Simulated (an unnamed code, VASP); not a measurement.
# Two plane-wave programs on VO2

```
V O
1.0
     4.53000    0.00000    0.00000
     0.00000    4.53000    0.00000
     0.00000    0.00000    2.86900
V O
2 4
Direct
  0.00000 0.00000 0.00000
  0.50000 0.50000 0.50000
  0.30500 0.30500 0.00000
  0.19500 0.80500 0.50000
  0.69500 0.69500 0.00000
  0.80500 0.19500 0.50000
```

Alike in both runs: task single point; functional revPBE; k mesh 5 × 5 × 7; occupations fermi-dirac, width 0.1 eV; collinear spin.

```csv
,VASP,unnamed code
version,VASP 6.6.1,unnamed code
potentials or method,"VASP PAW PBE potentials, release 64 (V_sv, O), cutoff 600 eV","plane waves, PAW"
valence electrons in the cell,50,50
```

The unnamed code gave:

| Property | Result |
| --- | --- |
| pressure (GPa) | 8.8 |
| traceless stress, the component that is largest in VASP (GPa) | -2.10 |
| net moment per atom (μB) | 0.33 |
| size of the moment on the site where the two differ most (μB) | 0.83 |

Task: Estimate VASP's values.

Result: Pressure (GPa): 9.4; traceless stress, the component that is largest in VASP (GPa): -1.78; net moment per atom (μB): 0.33; size of the moment on the site where the two differ most (μB): 1.05.

VASP's potentials were made for PBE, not for revPBE. Site moments also hang on the region over which each program counts them.

Run times:

|  | VASP | unnamed code |
| --- | --- | --- |
| wall time | not given | 6.9 s |
| run on | 1 core | 1 thread |
| processor | Intel Xeon 6975P-C (Granite Rapids) | Arm Neoverse V1 |
| launch command | `mpirun -np 1 vasp_std > vasp.out` | not recorded |

Each run was timed once on a shared host, so it is rough. A run may also have computed things that aren't shown. The unnamed code was a development build.
